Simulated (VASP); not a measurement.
Set up this calculation in VASP 6.6.1, as the native input.

```yaml
Task: single point
Functional: PBE
Potentials_or_basis: VASP PAW PBE potentials, release 64 (Bi_d, N)
Cutoff: 600 eV
k_mesh: 12 × 12 × 12
Occupations: gaussian, width 0.01 eV
Spin: no spin polarisation
Dipole_correction: no
Further_INCAR_settings: ALGO = Normal; EDIFF = 1e-06; NBANDS = 17
```

The structure of BiN lies in POSCAR:

```
BiN
1.0
    0.0000000000      2.5726959020      2.5726959020
    2.5726959020      0.0000000000      2.5726959020
    2.5726959020      2.5726959020      0.0000000000
Bi N
1 1
Direct
    0.5000000000      0.5000000000      0.5000000000
    0.0000000000      0.0000000000      0.0000000000
```

The cell was generated, and may not be a known phase.

These files were run (other wordings do the same):

INCAR

```
ALGO = Normal ; EDIFF = 1E-6
ENCUT = 600 ; GGA = PE
GGA_COMPAT = F ; ISIF = 2
ISMEAR = 0 ; LASPH = T
LCHARG = F ; LREAL = F
LWAVE = F ; NBANDS = 17
NELM = 120 ; PREC = Accurate
SIGMA = 0.01
```

KPOINTS

```
k-points
0
Gamma
  12 12 12
```

Potentials or basis: VASP PAW PBE potentials, release 64 (Bi_d, N).

Command:

```console
$ cat potpaw_PBE.64/Bi_d/POTCAR potpaw_PBE.64/N/POTCAR > POTCAR
$ mpirun -np 1 vasp_std > vasp.out
```

Results of the run:

| Property | Result |
| --- | --- |
| Pressure | 0.0 GPa |
| Band gap on the k mesh | 0.17 eV (least direct gap 0.27 eV) |

Caveat: spin-orbit coupling is left out, which moves the levels of the heavy elements.

Run time: 63 s on 1 thread of Intel Xeon 8481C, with other jobs on the host, peak memory 0.2 GiB.
